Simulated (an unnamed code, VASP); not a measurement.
# Two plane-wave programs on TaO2

INCAR

```
ALGO = Normal ; DIPOL = 0.5 0.5 0.500
EDIFF = 1E-6 ; ENCUT = 520
GGA = PE ; GGA_COMPAT = False
IDIPOL = 3 ; ISIF = 2
ISMEAR = 0 ; IVDW = 12
LASPH = True ; LCHARG = False
LDIPOL = True ; LREAL = False
LWAVE = False ; NBANDS = 20
NELM = 120 ; NELMDL = -8
PREC = Accurate ; SIGMA = 0.1
```

Contents of KPOINTS:

```
k-points
0
Gamma
  18 18 1
```

The input POSCAR:

```
TaO2
1.0
    3.0250000000      0.0000000000      0.0000000000
   -1.5125000000      2.6197268464      0.0000000000
    0.0000000000      0.0000000000     32.0000000000
Ta O
1 2
Direct
    0.0000000000      0.0000000000      0.5000000000
    0.3333333333      0.6666666667      0.5360000000
    0.3333333333      0.6666666667      0.4640000000
```

Input for the unnamed code:

```yaml
crystal:
  lattice:
    - [3.025, 0.0, 0.0]
    - [-1.5125, 2.6197268464, 0.0]
    - [0.0, 0.0, 32.0]
  atoms:
    - { symbol: Ta, position: [0.0, 0.0, 0.5] }
    - { symbol: O, position: [0.3333333333, 0.6666666667, 0.536] }
    - { symbol: O, position: [0.3333333333, 0.6666666667, 0.464] }
  periodic: [true, true, false]
basis:
  ecutwfc: 420
kpoints:
  mp_grid: { grid: [18, 18, 1] }
hamiltonian:
  xc: pbe
  pseudopotentials: { kind: paw, paw: { folder: soft_1 } }
  dispersion: d3bj
scf:
  occupations: { method: gaussian, width: 0.1 }
output:
  forces: true
  stress: true
  eigenvalues: true
```

Alike in both runs: task single point; functional PBE; dispersion D3(BJ); k mesh 18 × 18 × 1; occupations gaussian, width 0.1 eV; no spin polarisation.

|  | VASP | unnamed code |
| --- | --- | --- |
| version | VASP 6.6.1 | unnamed code |
| potentials or method | VASP PAW PBE potentials, release 64 (Ta_sv_GW, O) | scalar-relativistic, plane waves, PAW |
| plane-wave cutoff (eV) | 520 | 420 |
| valence electrons in the cell | 25 | 25 |

```csv
,VASP,unnamed code,unnamed code less VASP
gap on the k mesh at the Fermi level (eV),none,none,-
rms of the force components (eV/Å),0.254,0.237,-0.0175
```

Atom by atom the forces differ by 0.018 eV/Å (rms over components). A gap of «none» marks a metal or a gap that the smearing closes.

Spin-orbit coupling is off throughout.

Cost of the runs:

- unnamed code: 14 s of wall time on 1 thread of an Arm Neoverse V2, started by `dft run input.yaml --threads 1 --pin off --max-ram 3072MiB --backend cpu --events-out ev --progress --plain --runs-dir out`.

Each time is that of a single run on a shared host, so it is rough. A run may also have computed things that aren't shown. The unnamed code was a development build.
